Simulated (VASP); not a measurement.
# Co2PtO4 in VASP: single point with PBEsol

Aim: the single point of Co2PtO4 with PBEsol.

All numbers are computed with VASP 6.6.1; they aren't measurements. Logs are shortened: lines on timing, memory, paths and dates and some standing lists are left out, and cuts for length are marked.

## (1) The cell of the first run

The cell holds a slab with vacuum, 7 atoms: a = 2.810 Å, b = 2.810 Å, c = 22.825 Å, α = 90.00°, β = 90.00°, γ = 120.00°.

## (2) Single point, PBEsol

File INCAR:

```
ALGO = Normal ; AMIX = 0.1
AMIX_MAG = 0.4 ; BMIX = 1E-4
BMIX_MAG = 1E-4 ; DIPOL = 0.5 0.5 0.500
EDIFF = 1E-6 ; EFIELD = 0.3
ENCUT = 640 ; GGA = PS
GGA_COMPAT = F ; IDIPOL = 3
ISIF = 2 ; ISMEAR = 0
KPAR = 4 ; LASPH = T
LCHARG = T ; LDIPOL = T
LREAL = F ; LVACPOTAV = T
LVHAR = T ; LWAVE = F
NBANDS = 35 ; NELM = 300
NELMDL = -8 ; PREC = Accurate
SIGMA = 0.1
```

File KPOINTS:

```
k-points
0
Gamma
  12 12 1
```

File POSCAR:

```
Co2PtO4
1.0
    2.8101831225      0.0000000000      0.0000000000
   -1.4050915613      2.4336899734      0.0000000000
    0.0000000000      0.0000000000     22.8253249521
O Co Pt
4 2 1
Direct
    0.0000000000      0.0000000000      0.3285823977
    0.6666666667      0.3333333333      0.4129821504
    0.6666666667      0.3333333333      0.5870178496
    0.3333333333      0.6666666667      0.6714176023
    0.3333333333      0.6666666667      0.3707822740
    0.0000000000      0.0000000000      0.6292177260
    0.6666666667      0.3333333333      0.5000000000
```

Potentials or basis: VASP PAW PBE potentials, release 64 (O, Co, Pt).

Command:

```console
cat potpaw_PBE.64/O/POTCAR potpaw_PBE.64/Co/POTCAR potpaw_PBE.64/Pt/POTCAR > POTCAR
mpirun -np 4 vasp_std > vasp.out
```

OUTCAR:

```text
AMIX = 0.1
   AMIX_MAG = 0.4
   EDIFF = 1E-6
   ENCUT = 640
   GGA = PS
   ISIF = 2
   ISMEAR = 0
   LASPH = T
   LREAL = F
   NELM = 300
   NELMDL = -8
   PREC = Accurate

 ion  position               nearest neighbor table
   1  0.000  0.000  0.329-   5 1.89   5 1.89   5 1.89
   2  0.667  0.333  0.413-   5 1.89   5 1.89   5 1.89   7 1.99
   3  0.667  0.333  0.587-   6 1.89   6 1.89   6 1.89   7 1.99
   4  0.333  0.667  0.671-   6 1.89   6 1.89   6 1.89
   5  0.333  0.667  0.371-   1 1.89   1 1.89   1 1.89   2 1.89   2 1.89   2 1.89
   6  0.000  0.000  0.629-   4 1.89   4 1.89   4 1.89   3 1.89   3 1.89   3 1.89
   7  0.667  0.333  0.500-   2 1.99   3 1.99

  LATTYP: Found a hexagonal cell.
 ALAT       =     2.8101831225
 C/A-ratio  =     8.1223621227

  Lattice vectors:

 A1 = (   2.8101831225,   0.0000000000,   0.0000000000)
 A2 = (  -1.4050915613,   2.4336899734,   0.0000000000)
 A3 = (   0.0000000000,   0.0000000000,  22.8253249521)

Analysis of symmetry for initial positions (statically):
=====================================================================
 Subroutine PRICEL returns:
 Original cell was already a primitive cell.

 Routine SETGRP: Setting up the symmetry group for a
 hexagonal supercell.

 Subroutine GETGRP returns: Found 12 space group operations
 (whereof  6 operations were pure point group operations)
 out of a pool of 24 trial point group operations.

The static configuration has the point symmetry C_3v.
 The point group associated with its full space group is D_3d.

Analysis of symmetry for dynamics (positions and initial velocities):
=====================================================================
 An external electric field (EFIELD) may reduce the allowed symmetry operations
 Subroutine PRICEL returns:
 Original cell was already a primitive cell.

 Routine SETGRP: Setting up the symmetry group for a
 hexagonal supercell.

 Subroutine GETGRP returns: Found  6 space group operations
 (whereof  6 operations were pure point group operations)
 out of a pool of 24 trial point group operations.

The dynamic configuration has the point symmetry C_3v.

 Subroutine INISYM returns: Found  6 space group operations
 (whereof  6 operations are pure point group operations),
 and found     1 'primitive' translations

----------------------------------------------------------------------------------------

                                     Primitive cell

  volume of cell :     156.1050

  direct lattice vectors                    reciprocal lattice vectors
     2.810183122  0.000000000  0.000000000     0.355848696  0.205449341  0.000000000
    -1.405091561  2.433689973  0.000000000     0.000000000  0.410898681  0.000000000
     0.000000000  0.000000000 22.825324952     0.000000000  0.000000000  0.043810986

  length of vectors
     2.810183122  2.810183123 22.825324952     0.410898681  0.410898681  0.043810986

  position of ions in fractional coordinates (direct lattice)
     0.000000000  0.000000000  0.328582398
     0.666666667  0.333333333  0.412982150
     0.666666667  0.333333333  0.587017850
     0.333333333  0.666666667  0.671417602
     0.333333333  0.666666667  0.370782274
     0.000000000  0.000000000  0.629217726
     0.666666667  0.333333333  0.500000000

  ion indices of the primitive-cell ions
   primitive index   ion index
                 1           1
                 2           2
                 3           3
                 4           4
                 5           5
                 6           6
                 7           7

----------------------------------------------------------------------------------------

 KPOINTS: k-points

Automatic generation of k-mesh.
 Grid dimensions read from file:
 generate k-points for:   12   12    1

 Generating k-lattice:

  Cartesian coordinates                     Fractional coordinates (reciprocal lattice)
     0.029654058  0.017120778  0.000000000     0.083333333  0.000000000  0.000000000
     0.000000000  0.034241557  0.000000000     0.000000000  0.083333333  0.000000000
     0.000000000  0.000000000  0.043810986     0.000000000  0.000000000  1.000000000

  Length of vectors
     0.034241557  0.034241557  0.043810986

  Shift w.r.t. Gamma in fractional coordinates (k-lattice)
     0.000000000  0.000000000  0.000000000

 Subroutine IBZKPT returns following result:
 ===========================================

 Found     19 irreducible k-points:

 Following reciprocal coordinates:
            Coordinates               Weight
  0.000000  0.000000  0.000000      1.000000
  0.083333  0.000000  0.000000      6.000000
  0.166667  0.000000  0.000000      6.000000
  0.250000  0.000000  0.000000      6.000000
  0.333333  0.000000  0.000000      6.000000
  0.416667  0.000000  0.000000      6.000000
[... 11 lines left out ...]
  0.333333  0.250000  0.000000     12.000000
  0.333333  0.333333  0.000000      2.000000
   k-points           NKPTS =     19   k-points in BZ     NKDIM =     19   number of bands    NBANDS=     35
   number of dos      NEDOS =    301   number of ions     NIONS =      7
   total plane-waves  NPLWV = 110592
   dimension x,y,z NGX =    24 NGY =   24 NGZ =  192
   dimension x,y,z NGXF=    48 NGYF=   48 NGZF=  384
   ions per type =               4   2   1
   NGX,Y,Z   is equivalent  to a cutoff of  14.20, 14.20, 13.98 a.u.
   NGXF,Y,Z  is equivalent  to a cutoff of  28.40, 28.40, 27.97 a.u.
 SYSTEM =  unknown system
   PREC   = accura    normal or accurate (medium, high low for compatibility)
   ISTART =      0    job   : 0-new  1-cont  2-samecut
   ICHARG =      2    charge: 1-file 2-atom 10-const
   ISPIN  =      1    spin polarized calculation?
   LNONCOLLINEAR =      F non collinear calculations
   LSORBIT =      F    spin-orbit coupling
   LASPH  =      T    aspherical Exc in radial PAW
   ENCUT  =  640.0 eV  47.04 Ry    6.86 a.u.   5.80  5.80 47.08*2*pi/ulx,y,z
   NELM   =    300;   NELMIN=  2; NELMDL= -8     # of ELM steps
   EDIFF  = 0.1E-05   stopping-criterion for ELM
   LREAL  =      F    real-space projection
   EDIFFG = 0.1E-04   stopping-criterion for IOM
   NSW    =      0    number of steps for IOM
   IBRION =     -1    ionic relax: 0-MD 1-quasi-New 2-CG
   NFREE  =      0    steps in history (QN), initial steepest desc. (CG)
   ISIF   =      2    stress and relaxation
   ISYM   =      2    0-nonsym 1-usesym 2-fastsym
   POTIM  = 0.5000    time-step for ionic-motion
   TEBEG  =    0.0;   TEEND  =   0.0 temperature during run
   PSTRESS=    0.0 pullay stress
   NELECT =      52.0000    total number of electrons
   NUPDOWN=      -1.0000    fix difference up-down
   EMIN   =  10.00;   EMAX   =-10.00  energy-range for DOS
   EFERMI =   0.00;   METHOD = LEGACY
   ISMEAR =     0;   SIGMA  =   0.10  broadening in eV -4-tet -1-fermi 0-gaus
   EFERMI_NEDOS =   21; number of points for ismear=-14 and -15
   IALGO  =     38    algorithm
   IMIX   =      4    mixing-type and parameters
     AMIX     =   0.10;   BMIX     =  0.00
     AMIX_MAG =   0.40;   BMIX_MAG =  0.00
  volume/ion in A,a.u.               =      22.30       150.49
  Fermi-wavevector in a.u.,A,eV,Ry     =   1.134846  2.144548 17.522615  1.287876
  Thomas-Fermi vector in A             =   2.271550
   LORBIT       =      0    0 simple, 1 ext, 2 COOP (PROOUT), +10 PAW based schemes
   GGA     = PS    functional components
   LHFCALC =     F    Hartree Fock is set to
   AEXX    =    0.0000 exact exchange contribution
   IVDW    =     0    specifies the selected vdW correction
   LEPSILON=     F    determine dielectric tensor
   LRPA    =     F    only Hartree local field effects (RPA)
 non-spin polarized calculation
 Gauss-broadening in eV      SIGMA  =   0.10
  energy-cutoff  :      640.00
  volume of cell :      156.11
 maximum number of plane-waves:      5772
 NGX is ok and might be reduce to    24
   NGX = 11   NGY = 11   NGZ = 95

 dipolmoment           0.000000      0.000000     -0.017561 electrons x Angstroem

 number of electron      52.0000007 magnetization

 dipolmoment           0.000000      0.000000      0.102354 electrons x Angstroem

 Free energy of the ion-electron system (eV)
  ---------------------------------------------------
  ext. energy  EPLUGINS =         0.00000000
  ---------------------------------------------------
  free energy    TOTEN  =       -49.62535162 eV

  energy without entropy =      -49.58362984  energy(sigma->0) =      -49.60449073

 E-fermi :  -1.3671     XC(G=0):  -5.9214

 val. band max:       -1.3842170891   @ k =   0.1667   0.0833   0.0000
 cond. band min:      -1.3656232072   @ k =   0.1667   0.1667   0.0000
 fundamental gap:      0.0185938820
 Fermi energy:        -1.3670974581

 k-point     1 :       0.0000    0.0000    0.0000
  band No.  band energies     occupation
      1     -22.0752      2.00000
      2     -21.8253      2.00000
      3     -19.4773      2.00000
      4     -19.3656      2.00000
      5      -9.8068      2.00000
      6      -8.5529      2.00000
[... 27 lines left out ...]
     34       5.2197      0.00000
     35       6.3130      0.00000

 k-point     2 :       0.0833    0.0000    0.0000
  band No.  band energies     occupation
      1     -22.0007      2.00000
      2     -21.7477      2.00000
      3     -19.4569      2.00000
      4     -19.3518      2.00000
      5      -9.7495      2.00000
      6      -8.3648      2.00000
[... 27 lines left out ...]
     34       5.3994      0.00000
     35       6.5020      0.00000

 k-point     3 :       0.1667    0.0000    0.0000
  band No.  band energies     occupation
      1     -21.7933      2.00000
      2     -21.5308      2.00000
      3     -19.3991      2.00000
      4     -19.3122      2.00000
      5      -9.6255      2.00000
      6      -8.1801      2.00000
[... 27 lines left out ...]
     34       5.9322      0.00000
     35       7.0400      0.00000

 k-point     4 :       0.2500    0.0000    0.0000
  band No.  band energies     occupation
      1     -21.5012      2.00000
      2     -21.2227      2.00000
      3     -19.3124      2.00000
      4     -19.2512      2.00000
      5      -9.4944      2.00000
      6      -8.3422      2.00000
[... 27 lines left out ...]
     34       6.8330      0.00000
     35       7.8853      0.00000

 k-point     5 :       0.3333    0.0000    0.0000
  band No.  band energies     occupation
      1     -21.2009      2.00000
      2     -20.9021      2.00000
      3     -19.2110      2.00000
      4     -19.1753      2.00000
      5      -9.3783      2.00000
      6      -8.6808      2.00000
[... 448 lines left out ...]
 k-point    17 :       0.2500    0.2500    0.0000
  band No.  band energies     occupation
      1     -20.9182      2.00000
      2     -20.6024      2.00000
      3     -19.0690      2.00000
      4     -19.0475      2.00000
      5      -9.1471      2.00000
      6      -8.7236      2.00000
[... 27 lines left out ...]
     34       9.6818      0.00000
     35       9.7926      0.00000

 k-point    18 :       0.3333    0.2500    0.0000
  band No.  band energies     occupation
      1     -20.8181      2.00000
      2     -20.4973      2.00000
      3     -19.0055      2.00000
      4     -18.9854      2.00000
      5      -9.0606      2.00000
      6      -8.7398      2.00000
[... 27 lines left out ...]
     34       8.6539      0.00000
     35      10.9012      0.00000

 k-point    19 :       0.3333    0.3333    0.0000
  band No.  band energies     occupation
      1     -20.7851      2.00000
      2     -20.4638      2.00000
      3     -18.9775      2.00000
      4     -18.9575      2.00000
      5      -9.0002      2.00000
      6      -8.4418      2.00000
[... 27 lines left out ...]
     34       6.7686      0.00000
     35      11.7912      0.00000

------------------------ aborting loop because EDIFF is reached ----------------------------------------

  FORCE on cell =-STRESS in cart. coord.  units (eV):
  Direction    XX          YY          ZZ          XY          YZ          ZX
  --------------------------------------------------------------------------------------
  -------------------------------------------------------------------------------------
  Total       -2.3610747     -2.3610747     -1.3539698      0.0000000      0.0000000      0.0000000
  in kB      -24.2327929    -24.2327929    -13.8964134      0.0000000      0.0000000      0.0000000
  external PRESSURE =     -20.7873331 kB  Pullay stress =       0.0000000 kB

 VOLUME and BASIS-vectors are now :
 -----------------------------------------------------------------------------
  energy-cutoff  :      640.00
  volume of cell :      156.11
      direct lattice vectors                 reciprocal lattice vectors
     2.810183122  0.000000000  0.000000000     0.355848696  0.205449341  0.000000000
    -1.405091561  2.433689973  0.000000000     0.000000000  0.410898681  0.000000000
     0.000000000  0.000000000 22.825324952     0.000000000  0.000000000  0.043810986

 POSITION                                       TOTAL-FORCE (eV/Angst)
 -----------------------------------------------------------------------------------
      0.00000      0.00000      7.50000        -0.000000      0.000000      1.341385
      1.40509      0.81123      9.42645        -0.000000     -0.000000      0.164718
      1.40509      0.81123     13.39887         0.000000     -0.000000     -0.147658
     -0.00000      1.62246     15.32532        -0.000000      0.000000     -1.245748
     -0.00000      1.62246      8.46323         0.000000      0.000000     -1.684842
      0.00000      0.00000     14.36210         0.000000      0.000000      1.567639
      1.40509      0.81123     11.41266         0.000000      0.000000      0.004507
 -----------------------------------------------------------------------------------
    total drift:                               -0.000000      0.000000      0.000346

  FREE ENERGIE OF THE ION-ELECTRON SYSTEM (eV)
  ---------------------------------------------------
  free  energy   TOTEN  =       -49.6253516185 eV

  energy  without entropy=      -49.5836298379  energy(sigma->0) =      -49.60449073
```

Run time: 7.5 min. Hardware: 4 MPI ranks of AMD EPYC 7R32 (Zen 2), shared host; peak memory 0.41 GiB.

What came out:

* Free energy: -49.6254 eV
* Largest force: 1.685 eV/Å
* Band gap on the k mesh: zero (bands 26 and 27 overlap by 0.13 eV)

Forces in eV/Å, atoms in the order of the input:
```
O    0.000  0.000  1.341
O    0.000  0.000  0.165
O    0.000  0.000 -0.148
O    0.000  0.000 -1.246
Co   0.000  0.000 -1.685
Co   0.000  0.000  1.568
Pt   0.000  0.000  0.005
```

Levels at points of the mesh, in eV from the Fermi level:
```
           k point  band 22  band 23  band 24  band 25  band 26  band 27  band 28  band 29  band 30  band 31
(0.00, 0.00, 0.00)    -1.29    -1.29    -0.67    -0.67    -0.09     0.02     2.41     2.41     2.58     2.58
(0.50, 0.00, 0.00)    -0.69    -0.68    -0.36    -0.34     0.01     0.95     1.81     2.24     2.43     2.44
```

Caveat: the PAW data sets were made with another functional, which shifts forces and pressure a little; spin-orbit coupling is left out, which moves the levels of the heavy elements; the run has no spin polarisation; semilocal functionals often make such compounds metallic where correlation or magnetic order opens a gap, which also shifts bond lengths. With open d or f shells a metallic result of PBEsol can be an artefact of self-interaction; +U or a hybrid may open a gap.
